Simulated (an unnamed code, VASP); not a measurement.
LiYP in VASP and in the unnamed code

File INCAR:

```
  PREC = Accurate
  ENCUT = 600
  EDIFF = 1E-6
  ISMEAR = 0
  SIGMA = 0.1
  LREAL = F
  LASPH = T
  NELM = 60
  ALGO = Normal
  ISIF = 3
  LWAVE = F
  LCHARG = F
  GGA = PE
  IBRION = 2
  NSW = 90
  EDIFFG = -0.04
```

Contents of KPOINTS:

```
regular mesh
0
Gamma
  6 6 4
```

The input POSCAR:

```
LiYP
1.0
    4.0011883100      0.0000000000      0.0000000000
   -2.0005941600      3.4651307300      0.0000000000
    0.0000000000      0.0000000000      4.1761353400
Li Y P
1 1 1
Direct
    0.3333333300      0.6666666700      0.9332856600
    0.6666666700      0.3333333300      0.0556466900
    0.6666666700      0.3333333300      0.5394316200
```

Input for the unnamed code:

```yaml
crystal:
  lattice:
    - [4.00118831, 0.0, 0.0]
    - [-2.00059416, 3.46513073, 0.0]
    - [0.0, 0.0, 4.17613534]
  atoms:
    - { symbol: Li, position: [0.33333333, 0.66666667, 0.93328566] }
    - { symbol: "Y", position: [0.66666667, 0.33333333, 0.05564669] }
    - { symbol: P, position: [0.66666667, 0.33333333, 0.53943162] }
basis:
  ecutwfc: 420
kpoints:
  mp_grid: { grid: [6, 6, 4] }
hamiltonian:
  xc: pbe
scf:
  occupations: { method: gaussian, width: 0.1 }
  lower_state_search: "off"
output:
  forces: true
  stress: true
  eigenvalues: true
relax:
  adjacent_minimum: "off"
  f_tol: 0.04
  max_steps: 70
  cell: { stress_tol: 0.4 }
```

Alike in both runs: task relaxation of cell and atoms; functional PBE; k mesh 6 × 6 × 4; occupations gaussian, width 0.1 eV; no spin polarisation.

|  | VASP | unnamed code |
| --- | --- | --- |
| version | VASP 6.6.1 | unnamed code |
| potentials or method | VASP PAW PBE potentials, release 64 (Li_sv, Y_sv, P), cutoff 600 eV | scalar-relativistic, plane waves, PAW |
| valence electrons in the cell | 19 | 19 |

|  | VASP | unnamed code | unnamed code less VASP |
| --- | --- | --- | --- |
| gap on the k mesh at the Fermi level, each at its own relaxed structure (eV) | none | none | - |
| relaxed volume (Å³/atom) | 27.60 | 27.76 | +0.161 |
| relaxed cell length with the largest relative difference (Å) | 5.259 | 5.281 | +0.0220 |

A gap of «none» marks a metal or a gap that the smearing closes.

The k mesh is coarse, so the values compare programs but aren't converged. Noted on VASP's run: the cutoff is short for stress, so the pressure is rough; the volume moved by over 15 %.

Time and hardware:

|  | VASP | unnamed code |
| --- | --- | --- |
| wall time | not given | 8 s |
| run on | 1 core | 1 thread |
| processor | Intel Xeon Platinum 8375C (Ice Lake) | AMD EPYC 9R05 (Zen 5) |
| launch command | `mpirun -np 1 vasp_std > vasp.out` | `dft run input.yaml --threads 1 --pin off --max-ram 2560MiB --backend cpu --events-out ev --progress --plain --runs-dir out` |

Each run was timed once on a host shared with other jobs, which can slow it. The unnamed code's time covers its whole relaxation, of 11 steps. The unnamed code was a development build.
